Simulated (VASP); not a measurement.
# MoS2 in VASP: single point with PBEsol

Aim: the single point of MoS2 with PBEsol.

Everything below comes from runs of VASP 6.6.1. Logs are shortened: lines on timing, memory, paths and dates and some standing lists are left out, and cuts for length are marked.

### 1 The cell of the first run

The cell holds a sheet with vacuum, 3 atoms: a = 3.141 Å, b = 3.141 Å, c = 30.040 Å, α = 90.00°, β = 90.00°, γ = 120.00°.

### 2 Single point, PBEsol

The input, INCAR:

```
  PREC = Accurate
  ENCUT = 400
  EDIFF = 1E-6
  ISMEAR = 0
  SIGMA = 0.03
  LREAL = False
  LASPH = True
  NELM = 120
  ALGO = Normal
  ISIF = 2
  LWAVE = False
  LCHARG = False
  LDIPOL = True
  IDIPOL = 3
  DIPOL = 0.5 0.5 0.285
  GGA = PS
  NBANDS = 20
  GGA_COMPAT = False
  NELMDL = -8
```

The input, KPOINTS:

```
regular mesh
0
Gamma
  12 12 1
```

The input, POSCAR:

```
MoS2
1.0
    3.1405516628      0.0000000000      0.0000000000
   -1.5702758314      2.7197975219      0.0000000000
    0.0000000000      0.0000000000     30.0399999981
S Mo
2 1
Direct
    0.6666666667      0.3333333333      0.2330751589
    0.6666666667      0.3333333333      0.3368316321
    0.3333333333      0.6666666667      0.2849533955
```

Potentials or basis: VASP PAW PBE potentials, release 64 (S, Mo_sv).

Command:

```sh
$ cat potpaw_PBE.64/S/POTCAR potpaw_PBE.64/Mo_sv/POTCAR > POTCAR
$ mpirun -np 1 vasp_std > vasp.out
```

OUTCAR:

```text
PREC = Accurate
   ENCUT = 400
   EDIFF = 1E-6
   ISMEAR = 0
   LREAL = False
   LASPH = True
   NELM = 120
   ISIF = 2
   GGA = PS
   NELMDL = -8

 ion  position               nearest neighbor table
   1  0.667  0.333  0.233-   3 2.39   3 2.39   3 2.39
   2  0.667  0.333  0.337-   3 2.39   3 2.39   3 2.39
   3  0.333  0.667  0.285-   1 2.39   2 2.39   1 2.39   2 2.39   1 2.39   2 2.39

  LATTYP: Found a hexagonal cell.
 ALAT       =     3.1405516628
 C/A-ratio  =     9.5651984821

  Lattice vectors:

 A1 = (   3.1405516628,   0.0000000000,   0.0000000000)
 A2 = (  -1.5702758314,   2.7197975219,   0.0000000000)
 A3 = (   0.0000000000,   0.0000000000,  30.0399999981)

Analysis of symmetry for initial positions (statically):
=====================================================================
 Subroutine PRICEL returns:
 Original cell was already a primitive cell.

 Routine SETGRP: Setting up the symmetry group for a
 hexagonal supercell.

 Subroutine GETGRP returns: Found 12 space group operations
 (whereof  6 operations were pure point group operations)
 out of a pool of 24 trial point group operations.

The static configuration has the point symmetry C_3v.
 The point group associated with its full space group is D_3h.

Analysis of symmetry for dynamics (positions and initial velocities):
=====================================================================
 Subroutine PRICEL returns:
 Original cell was already a primitive cell.

 Routine SETGRP: Setting up the symmetry group for a
 hexagonal supercell.

 Subroutine GETGRP returns: Found 12 space group operations
 (whereof  6 operations were pure point group operations)
 out of a pool of 24 trial point group operations.

The dynamic configuration has the point symmetry C_3v.
 The point group associated with its full space group is D_3h.

 Subroutine INISYM returns: Found 12 space group operations
 (whereof  6 operations are pure point group operations),
 and found     1 'primitive' translations

----------------------------------------------------------------------------------------

                                     Primitive cell

  volume of cell :     256.5916

  direct lattice vectors                    reciprocal lattice vectors
     3.140551663  0.000000000  0.000000000     0.318415396  0.183837214  0.000000000
    -1.570275831  2.719797522  0.000000000     0.000000000  0.367674429  0.000000000
     0.000000000  0.000000000 30.039999998     0.000000000  0.000000000  0.033288948

  length of vectors
     3.140551663  3.140551663 30.039999998     0.367674429  0.367674429  0.033288948

  position of ions in fractional coordinates (direct lattice)
     0.666666667  0.333333333  0.233075159
     0.666666667  0.333333333  0.336831632
     0.333333333  0.666666667  0.284953395

  ion indices of the primitive-cell ions
   primitive index   ion index
                 1           1
                 2           2
                 3           3

----------------------------------------------------------------------------------------

 KPOINTS: regular mesh

Automatic generation of k-mesh.
 Grid dimensions read from file:
 generate k-points for:   12   12    1

 Generating k-lattice:

  Cartesian coordinates                     Fractional coordinates (reciprocal lattice)
     0.026534616  0.015319768  0.000000000     0.083333333  0.000000000  0.000000000
     0.000000000  0.030639536  0.000000000     0.000000000  0.083333333  0.000000000
     0.000000000  0.000000000  0.033288948     0.000000000  0.000000000  1.000000000

  Length of vectors
     0.030639536  0.030639536  0.033288948

  Shift w.r.t. Gamma in fractional coordinates (k-lattice)
     0.000000000  0.000000000  0.000000000

 Subroutine IBZKPT returns following result:
 ===========================================

 Found     19 irreducible k-points:

 Following reciprocal coordinates:
            Coordinates               Weight
  0.000000  0.000000  0.000000      1.000000
  0.083333  0.000000  0.000000      6.000000
  0.166667  0.000000  0.000000      6.000000
  0.250000  0.000000  0.000000      6.000000
  0.333333  0.000000  0.000000      6.000000
  0.416667  0.000000  0.000000      6.000000
[... 11 lines left out ...]
  0.333333  0.250000  0.000000     12.000000
  0.333333  0.333333  0.000000      2.000000
   k-points           NKPTS =     19   k-points in BZ     NKDIM =     19   number of bands    NBANDS=     20
   number of dos      NEDOS =    301   number of ions     NIONS =      3
   total plane-waves  NPLWV =  78400
   dimension x,y,z NGX =    20 NGY =   20 NGZ =  196
   dimension x,y,z NGXF=    40 NGYF=   40 NGZF=  392
   ions per type =               2   1
   NGX,Y,Z   is equivalent  to a cutoff of  10.59, 10.59, 10.85 a.u.
   NGXF,Y,Z  is equivalent  to a cutoff of  21.17, 21.17, 21.69 a.u.
 SYSTEM =  unknown system
   PREC   = accura    normal or accurate (medium, high low for compatibility)
   ISTART =      0    job   : 0-new  1-cont  2-samecut
   ICHARG =      2    charge: 1-file 2-atom 10-const
   ISPIN  =      1    spin polarized calculation?
   LNONCOLLINEAR =      F non collinear calculations
   LSORBIT =      F    spin-orbit coupling
   LASPH  =      T    aspherical Exc in radial PAW
   ENCUT  =  400.0 eV  29.40 Ry    5.42 a.u.   5.12  5.12 48.99*2*pi/ulx,y,z
   NELM   =    120;   NELMIN=  2; NELMDL= -8     # of ELM steps
   EDIFF  = 0.1E-05   stopping-criterion for ELM
   LREAL  =      F    real-space projection
   EDIFFG = 0.1E-04   stopping-criterion for IOM
   NSW    =      0    number of steps for IOM
   IBRION =     -1    ionic relax: 0-MD 1-quasi-New 2-CG
   NFREE  =      0    steps in history (QN), initial steepest desc. (CG)
   ISIF   =      2    stress and relaxation
   ISYM   =      2    0-nonsym 1-usesym 2-fastsym
   POTIM  = 0.5000    time-step for ionic-motion
   TEBEG  =    0.0;   TEEND  =   0.0 temperature during run
   PSTRESS=    0.0 pullay stress
   NELECT =      26.0000    total number of electrons
   NUPDOWN=      -1.0000    fix difference up-down
   EMIN   =  10.00;   EMAX   =-10.00  energy-range for DOS
   EFERMI =   0.00;   METHOD = LEGACY
   ISMEAR =     0;   SIGMA  =   0.03  broadening in eV -4-tet -1-fermi 0-gaus
   EFERMI_NEDOS =   21; number of points for ismear=-14 and -15
   IALGO  =     38    algorithm
   IMIX   =      4    mixing-type and parameters
     AMIX     =   0.40;   BMIX     =  1.00
     AMIX_MAG =   1.60;   BMIX_MAG =  1.00
  volume/ion in A,a.u.               =      85.53       577.19
  Fermi-wavevector in a.u.,A,eV,Ry     =   0.763224  1.442283  7.925534  0.582510
  Thomas-Fermi vector in A             =   1.862858
   LORBIT       =      0    0 simple, 1 ext, 2 COOP (PROOUT), +10 PAW based schemes
   GGA     = PS    functional components
   LHFCALC =     F    Hartree Fock is set to
   AEXX    =    0.0000 exact exchange contribution
   IVDW    =     0    specifies the selected vdW correction
   LEPSILON=     F    determine dielectric tensor
   LRPA    =     F    only Hartree local field effects (RPA)
 non-spin polarized calculation
 Gauss-broadening in eV      SIGMA  =   0.03
  energy-cutoff  :      400.00
  volume of cell :      256.59
 maximum number of plane-waves:      4686
   NGX = 11   NGY = 11   NGZ = 97

 dipolmoment           0.000000      0.000000     -0.000006 electrons x Angstroem

 number of electron      26.0000005 magnetization

 dipolmoment           0.000000      0.000000      0.000004 electrons x Angstroem

 Free energy of the ion-electron system (eV)
  ---------------------------------------------------
  ext. energy  EPLUGINS =         0.00000000
  ---------------------------------------------------
  free energy    TOTEN  =       -23.42292870 eV

  energy without entropy =      -23.42292870  energy(sigma->0) =      -23.42292870

 E-fermi :  -2.9687     XC(G=0):  -2.6017

 val. band max:       -3.2933179424   @ k =   0.3333   0.3333   0.0000
 cond. band min:      -1.4818423335   @ k =   0.3333   0.3333   0.0000
 fundamental gap:      1.8114756089
 Fermi energy:        -2.9687366994

 k-point     1 :       0.0000    0.0000    0.0000
  band No.  band energies     occupation
      1     -63.9869      2.00000
      2     -38.2023      2.00000
      3     -37.9378      2.00000
      4     -37.9378      2.00000
      5     -17.5149      2.00000
      6     -16.1540      2.00000
[... 12 lines left out ...]
     19       2.3490      0.00000
     20       2.7047      0.00000

 k-point     2 :       0.0833    0.0000    0.0000
  band No.  band energies     occupation
      1     -63.9838      2.00000
      2     -38.1963      2.00000
      3     -37.9675      2.00000
      4     -37.9445      2.00000
      5     -17.4050      2.00000
      6     -16.1090      2.00000
[... 12 lines left out ...]
     19       2.4888      0.00000
     20       2.8562      0.00000

 k-point     3 :       0.1667    0.0000    0.0000
  band No.  band energies     occupation
      1     -63.9755      2.00000
      2     -38.1803      2.00000
      3     -38.0486      2.00000
      4     -37.9629      2.00000
      5     -17.0922      2.00000
      6     -15.9814      2.00000
[... 12 lines left out ...]
     19       2.8979      0.00000
     20       3.2807      0.00000

 k-point     4 :       0.2500    0.0000    0.0000
  band No.  band energies     occupation
      1     -63.9641      2.00000
      2     -38.1581      2.00000
      3     -38.1579      2.00000
      4     -37.9879      2.00000
      5     -16.6276      2.00000
      6     -15.7933      2.00000
[... 12 lines left out ...]
     19       3.5385      0.00000
     20       3.9711      0.00000

 k-point     5 :       0.3333    0.0000    0.0000
  band No.  band energies     occupation
      1     -63.9527      2.00000
      2     -38.2653      2.00000
      3     -38.1359      2.00000
      4     -38.0129      2.00000
      5     -16.1028      2.00000
      6     -15.5857      2.00000
[... 12 lines left out ...]
     19       4.2317      0.00000
     20       4.6872      0.00000

 k-point     6 :       0.4167    0.0000    0.0000
  band No.  band energies     occupation
      1     -63.9444      2.00000
      2     -38.3427      2.00000
      3     -38.1196      2.00000
      4     -38.0310      2.00000
      5     -15.6617      2.00000
      6     -15.4181      2.00000
[... 12 lines left out ...]
     19       4.4920      0.00000
     20       4.7542      0.00000

 k-point     7 :       0.5000    0.0000    0.0000
  band No.  band energies     occupation
      1     -63.9413      2.00000
      2     -38.3708      2.00000
      3     -38.1136      2.00000
      4     -38.0376      2.00000
      5     -15.4832      2.00000
      6     -15.3527      2.00000
[... 12 lines left out ...]
     19       4.6005      0.00000
     20       5.0561      0.00000
[... 162 lines left out ...]
 k-point    15 :       0.3333    0.1667    0.0000
  band No.  band energies     occupation
      1     -63.9413      2.00000
      2     -38.3169      2.00000
      3     -38.1137      2.00000
      4     -38.0942      2.00000
      5     -15.5069      2.00000
      6     -15.3328      2.00000
[... 12 lines left out ...]
     19       5.4310      0.00000
     20       5.4425      0.00000

 k-point    16 :       0.4167    0.1667    0.0000
  band No.  band energies     occupation
      1     -63.9387      2.00000
      2     -38.3356      2.00000
      3     -38.1085      2.00000
      4     -38.1059      2.00000
      5     -15.3506      2.00000
      6     -15.2697      2.00000
[... 12 lines left out ...]
     19       5.9475      0.00000
     20       5.9708      0.00000

 k-point    17 :       0.2500    0.2500    0.0000
  band No.  band energies     occupation
      1     -63.9413      2.00000
      2     -38.2914      2.00000
      3     -38.1206      2.00000
      4     -38.1137      2.00000
      5     -15.5147      2.00000
      6     -15.3261      2.00000
[... 12 lines left out ...]
     19       5.1687      0.00000
     20       5.4658      0.00000

 k-point    18 :       0.3333    0.2500    0.0000
  band No.  band energies     occupation
      1     -63.9371      2.00000
      2     -38.2967      2.00000
      3     -38.1638      2.00000
      4     -38.1055      2.00000
      5     -15.2740      2.00000
      6     -15.2188      2.00000
[... 12 lines left out ...]
     19       5.0021      0.00000
     20       6.0878      0.00000

 k-point    19 :       0.3333    0.3333    0.0000
  band No.  band energies     occupation
      1     -63.9356      2.00000
      2     -38.2642      2.00000
      3     -38.2144      2.00000
      4     -38.1025      2.00000
      5     -15.1872      2.00000
      6     -15.1732      2.00000
[... 12 lines left out ...]
     19       4.3410      0.00000
     20       6.3815      0.00000

------------------------ aborting loop because EDIFF is reached ----------------------------------------

 vacuum level on the upper side and lower side of the slab       (xc-potential included)        -0.007        -0.007

  FORCE on cell =-STRESS in cart. coord.  units (eV):
  Direction    XX          YY          ZZ          XY          YZ          ZX
  --------------------------------------------------------------------------------------
  -------------------------------------------------------------------------------------
  Total       -0.0855982     -0.0855982     -0.1037133      0.0000000      0.0000000      0.0000000
  in kB       -0.5344819     -0.5344819     -0.6475935      0.0000000      0.0000000      0.0000000
  external PRESSURE =      -0.5721857 kB  Pullay stress =       0.0000000 kB

 VOLUME and BASIS-vectors are now :
 -----------------------------------------------------------------------------
  energy-cutoff  :      400.00
  volume of cell :      256.59
      direct lattice vectors                 reciprocal lattice vectors
     3.140551663  0.000000000  0.000000000     0.318415396  0.183837214  0.000000000
    -1.570275831  2.719797522  0.000000000     0.000000000  0.367674429  0.000000000
     0.000000000  0.000000000 30.039999998     0.000000000  0.000000000  0.033288948

 POSITION                                       TOTAL-FORCE (eV/Angst)
 -----------------------------------------------------------------------------------
      1.57028      0.90660      7.00158         0.000000     -0.000000     -0.003280
      1.57028      0.90660     10.11842         0.000000     -0.000000      0.003280
     -0.00000      1.81320      8.56000        -0.000000      0.000000      0.000000
 -----------------------------------------------------------------------------------
    total drift:                                0.000001     -0.000000      0.000063

  FREE ENERGIE OF THE ION-ELECTRON SYSTEM (eV)
  ---------------------------------------------------
  free  energy   TOTEN  =       -23.4229286989 eV

  energy  without entropy=      -23.4229286989  energy(sigma->0) =      -23.42292870

 vacuum level on the upper side and lower side of the slab         2.638         2.638
```

Run time: 3.7 min. Hardware: 1 thread of Intel Xeon 8481C, shared host; peak memory 0.29 GiB.

Results:

```yaml
Free_energy: -23.4229 eV
Largest_force: 0.003 eV/Å
Band_gap_on_the_k_mesh: 1.81 eV
```

Forces in eV/Å, atoms in the order of the input:
```
S    0.000  0.000 -0.003
S    0.000  0.000  0.003
Mo   0.000  0.000  0.000
```

Levels at points of the mesh, in eV from the valence-band top:
| k point | band 10 | band 11 | band 12 | band 13 | band 14 | band 15 | band 16 | band 17 |
| --- | --- | --- | --- | --- | --- | --- | --- | --- |
| (0.00, 0.00, 0.00) | -1.86 | -1.46 | -1.46 | -0.08 | 2.90 | 2.90 | 3.17 | 3.17 |
| (0.50, 0.00, 0.00) | -3.20 | -1.93 | -0.88 | -0.66 | 2.41 | 2.92 | 3.97 | 4.49 |

Caveat: the PAW data sets were made with another functional, which shifts forces and pressure a little.
